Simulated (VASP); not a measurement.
Set up this calculation in VASP 6.6.1, as the native input.

```
Task                   : single point
Functional             : PBE
Potentials or basis    : VASP PAW PBE potentials, release 64 (Se, Zn)
Cutoff                 : 520 eV
k mesh                 : 8 × 8 × 8
Occupations            : fermi-dirac, width 0.05 eV
Spin                   : no spin polarisation
Dipole correction      : no
Further INCAR settings : ALGO = Normal; EDIFF = 1e-07; NBANDS = 16
```

The structure of ZnSe (Stilleite) lies in POSCAR:

```
ZnSe
1.0
    0.0000000000      2.8338000000      2.8338000000
    2.8338000000      0.0000000000      2.8338000000
    2.8338000000      2.8338000000      0.0000000000
Se Zn
1 1
Direct
    0.7492290000      0.7524180000      0.7487920000
   -0.0092010000     -0.0086460000      0.0078680000
```

This cell differs from its parent crystal: atoms moved at random.

These files were run (other wordings do the same):

INCAR

```
SYSTEM = ZnSe
ALGO = Normal ; EDIFF = 1E-7
ENCUT = 520 ; GGA = PE
ISIF = 2 ; ISMEAR = -1
LASPH = .True. ; LCHARG = .False.
LREAL = .False. ; LWAVE = .False.
NBANDS = 16 ; NELM = 80
PREC = Accurate ; SIGMA = 0.05
```

KPOINTS

```
k-points
0
Gamma
  8 8 8
  0 0 0
```

Potentials or basis: VASP PAW PBE potentials, release 64 (Se, Zn).

Launch:

```bash
$ cat potpaw_PBE.64/Se/POTCAR potpaw_PBE.64/Zn/POTCAR > POTCAR
$ mpirun -np 1 vasp_std > vasp.out
```

Results of the run:

* Pressure: 2.4 GPa
* Largest force: 0.316 eV/Å
* Band gap on the k mesh: 1.23 eV, direct

Caveat: the cell differs from its parent crystal (atoms moved at random).

It took 4 min on 1 thread of AMD EPYC 7R13 Processor (Zen 3) (shared host), peak memory 0.29 GiB.
